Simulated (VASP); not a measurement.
Set up this calculation in VASP 6.6.1, as the native input.

```yaml
Task: relaxation of cell and atoms
Functional: PBE
Potentials_or_basis: VASP PAW PBE potentials, release 64 (Nb_sv, C)
Cutoff: 600 eV
k_mesh: 6 × 6 × 6
Occupations: gaussian, width 0.2 eV
Spin: no spin polarisation
Dipole_correction: no
Further_INCAR_settings: ALGO = Normal; EDIFF = 1e-07; IBRION = 2; EDIFFG = -0.08; NSW = 36; ISIF = 3
```

The structure of NbC2 lies in POSCAR:

```
NbC2
1.0
   -2.3864741700      2.3864741700      2.1966293400
    2.3864741700     -2.3864741700      2.1966293400
    2.3864741700      2.3864741700     -2.1966293400
Nb C
1 2
Direct
    0.3721951800      0.3721951800      0.0000000000
    0.6235182600      0.1235182600      0.5000000000
    0.1235182600      0.6235182600      0.5000000000
```

The cell was generated, and may not be a known phase.

The input as run:

INCAR

```
ALGO = Normal
EDIFF = 1E-7
EDIFFG = -0.08
ENCUT = 600
GGA = PE
GGA_COMPAT = False
IBRION = 2
ISIF = 3
ISMEAR = 0
LASPH = True
LCHARG = False
LREAL = False
LWAVE = False
NELM = 120
NELMIN = 4
NSW = 36
PREC = Accurate
SIGMA = 0.2
```

KPOINTS

```
k-points
0
Gamma
  6 6 6
```

Potentials or basis: VASP PAW PBE potentials, release 64 (Nb_sv, C).

Command:

```console
$ cat potpaw_PBE.64/Nb_sv/POTCAR potpaw_PBE.64/C/POTCAR > POTCAR
$ mpirun -np 1 vasp_std > vasp.out
```

It gave:

```json
{
  "Relaxed volume": "9.75 Å³/atom",
  "Relaxed cell": "a = 3.438 Å, b = 3.438 Å, c = 3.438 Å, α = 101.84°, β = 101.84°, γ = 126.12°",
  "Space group after relaxing (to 0.1 Å)": "I4/mmm (No. 139)",
  "Energy gained by relaxing": "1443.5 meV/atom",
  "Ionic steps": "15",
  "Pressure after relaxing": "-0.1 GPa",
  "Largest force after relaxing": "0.019 eV/Å",
  "Band gap on the k mesh": "zero (an odd number of electrons rules out a gap without spin polarisation)"
}
```

Caveat: the volume moved by over 15 % at a fixed basis, so the end points are rough; an odd number of electrons without spin polarisation forces a metal; a magnetic or distorted state may lie lower.

It took 5 min on 1 thread of Intel(R) Xeon(R) Processor (Emerald Rapids), on a shared host, peak memory 0.2 GiB.
